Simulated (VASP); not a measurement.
# Cu (Pm-3m) in VASP: notebook

The runs below take Cu through relaxation of cell and atoms, with PBEsol.

Program: VASP 6.6.1. These are calculated values, not measurements. Logs are shortened: lines on timing, memory, paths and dates and some standing lists are left out, and cuts for length are marked.

### Step 1. The cell of the first run

The structure is cubic, space group Pm-3m (No. 221). Conventional cell: a = 2.028 Å, b = 2.028 Å, c = 2.028 Å, α = 90.00°, β = 90.00°, γ = 90.00°. Cu (site symmetry m-3m) has 6 Cu at 2.03 Å within 2.7 Å.

This isn't the form of Cu at room conditions, which is fcc.

### Step 2. Relaxation of cell and atoms, PBEsol, target pressure 170 GPa, at which the enthalpy is minimised

File INCAR:

```
PREC = Accurate ; ENCUT = 600
EDIFF = 1E-7 ; ISMEAR = -1
SIGMA = 0.05 ; LREAL = False
LASPH = True ; NELM = 120
ALGO = Normal ; ISIF = 3
LWAVE = False ; LCHARG = False
GGA = PS ; IBRION = 2
NSW = 32 ; EDIFFG = -0.005
PSTRESS = 1700.0 ; GGA_COMPAT = False
NELMIN = 4
```

File KPOINTS:

```
Automatic mesh
0
Gamma
  19 19 19
```

File POSCAR:

```
Cu
1.0
    2.0280999320      0.0000000000      0.0000000000
    0.0000000000      2.0280999320      0.0000000000
    0.0000000000      0.0000000000      2.0280999320
Cu
1
Direct
    0.0000000000      0.0000000000      0.0000000000
```

Potentials or basis: VASP PAW PBE potentials, release 64 (Cu).

Command:

```sh
> cat potpaw_PBE.64/Cu/POTCAR > POTCAR
> mpirun -np 1 vasp_std > vasp.out
```

OUTCAR:

```text
PREC = Accurate
   ENCUT = 600
   EDIFF = 1E-7
   ISMEAR = -1
   LREAL = False
   LASPH = True
   NELM = 120
   ISIF = 3
   GGA = PS
   IBRION = 2
   NSW = 32
   EDIFFG = -0.005
   PSTRESS = 1700.0
   NELMIN = 4

 ion  position               nearest neighbor table
   1  0.000  0.000  0.000-

  LATTYP: Found a simple cubic cell.
 ALAT       =     2.0280999320

  Lattice vectors:

 A1 = (   2.0280999320,   0.0000000000,   0.0000000000)
 A2 = (   0.0000000000,   2.0280999320,   0.0000000000)
 A3 = (   0.0000000000,   0.0000000000,   2.0280999320)

Analysis of symmetry for initial positions (statically):
=====================================================================
 Subroutine PRICEL returns:
 Original cell was already a primitive cell.

 Routine SETGRP: Setting up the symmetry group for a
 simple cubic supercell.

 Subroutine GETGRP returns: Found 48 space group operations
 (whereof 48 operations were pure point group operations)
 out of a pool of 48 trial point group operations.

The static configuration has the point symmetry O_h .

Analysis of symmetry for dynamics (positions and initial velocities):
=====================================================================
 Subroutine PRICEL returns:
 Original cell was already a primitive cell.

 Routine SETGRP: Setting up the symmetry group for a
 simple cubic supercell.

 Subroutine GETGRP returns: Found 48 space group operations
 (whereof 48 operations were pure point group operations)
 out of a pool of 48 trial point group operations.

The dynamic configuration has the point symmetry O_h .

 Subroutine INISYM returns: Found 48 space group operations
 (whereof 48 operations are pure point group operations),
 and found     1 'primitive' translations

----------------------------------------------------------------------------------------

                                     Primitive cell

  volume of cell :       8.3420

  direct lattice vectors                    reciprocal lattice vectors
     2.028099932  0.000000000  0.000000000     0.493072350  0.000000000  0.000000000
     0.000000000  2.028099932  0.000000000     0.000000000  0.493072350  0.000000000
     0.000000000  0.000000000  2.028099932     0.000000000  0.000000000  0.493072350

  length of vectors
[... 91 lines left out ...]
   NELECT =      11.0000    total number of electrons
   NUPDOWN=      -1.0000    fix difference up-down
   EMIN   =  10.00;   EMAX   =-10.00  energy-range for DOS
   EFERMI =   0.00;   METHOD = LEGACY
   ISMEAR =    -1;   SIGMA  =   0.05  broadening in eV -4-tet -1-fermi 0-gaus
   EFERMI_NEDOS =   21; number of points for ismear=-14 and -15
   IALGO  =     38    algorithm
   IMIX   =      4    mixing-type and parameters
     AMIX     =   0.40;   BMIX     =  1.00
     AMIX_MAG =   1.60;   BMIX_MAG =  1.00
  volume/ion in A,a.u.               =       8.34        56.29
  Fermi-wavevector in a.u.,A,eV,Ry     =   1.795215  3.392464 43.848795  3.222796
  Thomas-Fermi vector in A             =   2.857012
   LORBIT       =      0    0 simple, 1 ext, 2 COOP (PROOUT), +10 PAW based schemes
   GGA     = PS    functional components
   LHFCALC =     F    Hartree Fock is set to
   AEXX    =    0.0000 exact exchange contribution
   IVDW    =     0    specifies the selected vdW correction
   LEPSILON=     F    determine dielectric tensor
   LRPA    =     F    only Hartree local field effects (RPA)
 conjugate gradient relaxation of ions
 non-spin polarized calculation
  energy-cutoff  :      600.00
  volume of cell :        8.34
 maximum number of plane-waves:       290
   NGX =  9   NGY =  9   NGZ =  9

--------------------------------------- Ionic step        1  -------------------------------------------

 number of electron      10.9999987 magnetization

 Free energy of the ion-electron system (eV)
  ---------------------------------------------------
  ext. energy  EPLUGINS =         0.00000000
  ---------------------------------------------------
  free energy    TOTEN  =        -2.12574383 eV

  energy without entropy =       -2.12369763  energy(sigma->0) =       -2.12472073

------------------------ aborting loop because EDIFF is reached ----------------------------------------

  FORCE on cell =-STRESS in cart. coord.  units (eV):
  Direction    XX          YY          ZZ          XY          YZ          ZX
  --------------------------------------------------------------------------------------
  -------------------------------------------------------------------------------------
  Total        8.9131628      8.9131628      8.9131628      0.0000000      0.0000000     -0.0000000
  in kB     1711.8841374   1711.8841374   1711.8841374      0.0000000      0.0000000     -0.0000000
  external PRESSURE =      11.8841374 kB  Pullay stress =    1700.0000000 kB
[... 61 lines left out ...]
--------------------------------------- Ionic step        3  -------------------------------------------

 number of electron      10.9999985 magnetization

 Free energy of the ion-electron system (eV)
  ---------------------------------------------------
  ext. energy  EPLUGINS =         0.00000000
  ---------------------------------------------------
  free energy    TOTEN  =        -2.13909707 eV

  energy without entropy =       -2.13705351  energy(sigma->0) =       -2.13807529

 E-fermi :  12.5446     XC(G=0): -14.9681

 val. band max:       12.5352387929   @ k =   0.3684   0.2105   0.2105
 cond. band min:      12.5624380194   @ k =   0.3684   0.2632   0.1579
 fundamental gap:      0.0271992265
 Fermi energy:        12.5445502545

 k-point     1 :       0.0000    0.0000    0.0000
  band No.  band energies     occupation
      1       0.3863      2.00000
      2       5.6706      2.00000
      3       5.6706      2.00000
      4      10.9555      2.00000
      5      10.9555      2.00000
      6      10.9555      2.00000
      7      36.1590      0.00000
      8      36.1590      0.00000
      9      36.1590      0.00000
[... 265 lines left out ...]
 k-point    24 :       0.3158    0.1053    0.0000
  band No.  band energies     occupation
      1       4.0810      2.00000
      2       6.3510      2.00000
      3       7.5146      2.00000
      4       9.7459      2.00000
      5       9.7618      2.00000
      6      10.8840      2.00000
      7      21.9388      0.00000
      8      35.6510      0.00000
      9      41.6306      0.00000

 [... further k-points ...]

------------------------ aborting loop because EDIFF is reached ----------------------------------------

  FORCE on cell =-STRESS in cart. coord.  units (eV):
  Direction    XX          YY          ZZ          XY          YZ          ZX
  --------------------------------------------------------------------------------------
  -------------------------------------------------------------------------------------
  Total        8.8660970      8.8660970      8.8660970     -0.0000000      0.0000000     -0.0000000
  in kB     1700.2881462   1700.2881462   1700.2881462     -0.0000000      0.0000000     -0.0000000
  external PRESSURE =       0.2881462 kB  Pullay stress =    1700.0000000 kB
[... 20 lines left out ...]
  energy  without entropy=       -2.1370535085  energy(sigma->0) =       -2.13807529

  enthalpy is  TOTEN    =         6.7254973693 eV   P V=        8.8645944347

 reached required accuracy - stopping structural energy minimisation
```

OSZICAR:

```text
N       E                     dE             d eps       ncg     rms          rms(c)
DAV:   1     0.358535205061E+02    0.35854E+02   -0.63035E+03  4256   0.254E+03
[... 22 lines left out ...]
       N       E                     dE             d eps       ncg     rms          rms(c)
DAV:   1    -0.214893898368E+01    0.55222E-01   -0.21358E-01  4204   0.130E+01    0.792E-01
DAV:   2    -0.214045013258E+01    0.84889E-02   -0.85518E-02  4179   0.764E+00    0.139E-01
DAV:   3    -0.213938395261E+01    0.10662E-02   -0.52557E-03  4224   0.196E+00    0.107E-01
DAV:   4    -0.213909786706E+01    0.28609E-03   -0.26332E-04  4906   0.231E-01    0.368E-03
DAV:   5    -0.213909768264E+01    0.18442E-06   -0.16434E-06  4131   0.178E-02    0.283E-03
DAV:   6    -0.213909699141E+01    0.69123E-06   -0.17048E-07  2862   0.104E-02    0.350E-04
DAV:   7    -0.213909706542E+01   -0.74012E-07   -0.45723E-09  2085   0.141E-03
   3 F= 0.67254974E+01 E0= 0.67265191E+01  d E =-.451378E-04
```

CONTCAR:

```text
Cu
   1.00000000000000
     2.0291158532869273    0.0000000000000000   -0.0000000000000000
     0.0000000000000000    2.0291158532869273   -0.0000000000000000
     0.0000000000000000    0.0000000000000000    2.0291158532869273
  Cu
     1
Direct
     0.0000000000000000    0.0000000000000000    0.0000000000000000

  0.00000000E+00  0.00000000E+00  0.00000000E+00
```

It took 26 s on 1 thread of Intel Xeon 8481C, shared host; peak memory 0.13 GiB.

What came out:

- Free energy: -2.1391 eV
- Relaxed volume: 8.35 Å³/atom
- Relaxed cell: a = 2.029 Å, b = 2.029 Å, c = 2.029 Å, α = 90.00°, β = 90.00°, γ = 90.00°
- Space group after relaxing (to 0.1 Å): Pm-3m (No. 221)
- Energy change on relaxing (the run minimises the enthalpy): -13.4 meV/atom
- Ionic steps: 3
- Pressure after relaxing: 170.0 GPa
- Band gap on the k mesh: zero (an odd number of electrons rules out a gap without spin polarisation)

Step by step:
```tsv
step	energy change (eV)	largest force (eV/Å)	pressure (GPa)	volume (Å³)
1	0.0000	0.0000	171.19	8.34
2	-0.0784	0.0000	164.25	8.42
3	-0.0134	0.0000	170.03	8.35
```

Final structure:
```
Cu
1.0
     2.02912    0.00000    0.00000
     0.00000    2.02912    0.00000
     0.00000    0.00000    2.02912
Cu
1
Cartesian
  0.0000 0.0000 0.0000
```

Levels at points of the mesh, in eV from the Fermi level:
| k point | band 4 | band 5 | band 6 | band 7 | band 8 | band 9 |
| --- | --- | --- | --- | --- | --- | --- |
| (0.00, 0.00, 0.00) | -1.59 | -1.59 | -1.59 | 23.61 | 23.61 | 23.61 |

Caveat: the cell is relaxed towards a set pressure, so the run minimises the enthalpy, not the energy; the PAW data sets were made with another functional, which shifts forces and pressure a little.

### Step 3. Relaxation of cell and atoms, PBEsol, target pressure 170 GPa, at which the enthalpy is minimised

This run uses another cell than the first one, of 7.98 Å³/atom.

File INCAR:

```
ALGO     = Normal         # electronic algorithm
EDIFF    = 1E-7           # SCF threshold, eV
EDIFFG   = -0.005         # ionic threshold
ENCUT    = 600            # plane-wave cutoff, eV
GGA      = PS             # functional
GGA_COMPAT= F            
IBRION   = 2              # ionic algorithm
ISIF     = 3              # what is computed and relaxed
ISMEAR   = -1             # smearing method
LASPH    = T              # aspherical terms in the spheres
LCHARG   = F              # write CHGCAR
LREAL    = F              # projectors in reciprocal space
LWAVE    = F              # write WAVECAR
NELM     = 120            # most SCF steps
NELMIN   = 4            
NSW      = 60             # ionic steps
PREC     = Accurate       # precision mode
PSTRESS  = 1700.0       
SIGMA    = 0.05           # smearing width, eV
```

File KPOINTS:

```
k-points
0
Gamma
  19 19 19
```

File POSCAR:

```
Cu
1.0
    1.9982187641      0.0000000000      0.0000000000
    0.0000000000      1.9982187641      0.0000000000
    0.0000000000      0.0000000000      1.9982187641
Cu
1
Direct
    0.0000000000      0.0000000000      0.0000000000
```

Potentials or basis: VASP PAW PBE potentials, release 64 (Cu).

Command:

```sh
> cat potpaw_PBE.64/Cu/POTCAR > POTCAR
> mpirun -np 1 vasp_std > vasp.out
```

It took 48 s on 1 thread of Intel Xeon 8481C, shared host; peak memory 0.14 GiB.

The run converged. Its results:

- Free energy: -2.1386 eV
- Relaxed volume: 8.35 Å³/atom
- Relaxed cell: a = 2.029 Å, b = 2.029 Å, c = 2.029 Å, α = 90.00°, β = 90.00°, γ = 90.00°
- Space group after relaxing (to 0.1 Å): Pm-3m (No. 221)
- Energy change on relaxing (the run minimises the enthalpy): -442.9 meV/atom
- Ionic steps: 15
- Pressure after relaxing: 170.1 GPa
- Band gap on the k mesh: zero (an odd number of electrons rules out a gap without spin polarisation)

Step by step:
| step | energy change (eV) | largest force (eV/Å) | pressure (GPa) | volume (Å³) |
| --- | --- | --- | --- | --- |
| 1 | 0.0000 | 0.0000 | 209.28 | 7.98 |
| 2 | -1.7497 | 0.0000 | 49.84 | 10.46 |
| 3 | -0.4933 | 0.0000 | 165.63 | 8.40 |
| 4 | -0.4461 | 0.0000 | 169.82 | 8.36 |
| 5 | -0.4379 | 0.0000 | 170.49 | 8.35 |
| 6 | -0.4383 | 0.0000 | 170.49 | 8.35 |
| 7 | -0.4394 | 0.0000 | 170.40 | 8.35 |
| 8 | -0.4394 | 0.0000 | 170.39 | 8.35 |
| 9 | -0.4394 | 0.0000 | 170.39 | 8.35 |
| 10 | -0.4395 | 0.0000 | 170.39 | 8.35 |
| 11 | -0.4396 | 0.0000 | 170.37 | 8.35 |
| 12 | -0.4398 | 0.0000 | 170.36 | 8.35 |
| 13 | -0.4402 | 0.0000 | 170.32 | 8.35 |
| 14 | -0.4411 | 0.0000 | 170.24 | 8.35 |
| 15 | -0.4429 | 0.0000 | 170.09 | 8.35 |

Final structure:
```
Cu
1.0
     2.02909    0.00000    0.00000
     0.00000    2.02909    0.00000
     0.00000    0.00000    2.02909
Cu
1
Cartesian
  0.0000 0.0000 0.0000
```

Levels at points of the mesh, in eV from the Fermi level:
```tsv
k point	band 3	band 4	band 5	band 6	band 7	band 8	band 9
(0.00, 0.00, 0.00)	-6.87	-1.59	-1.59	-1.59	23.61	23.61	23.61
```

Caveat: the cell is relaxed towards a set pressure, so the run minimises the enthalpy, not the energy; the PAW data sets were made with another functional, which shifts forces and pressure a little.

The gap in the log of VASP goes by the Fermi energy; the results here count the filled bands.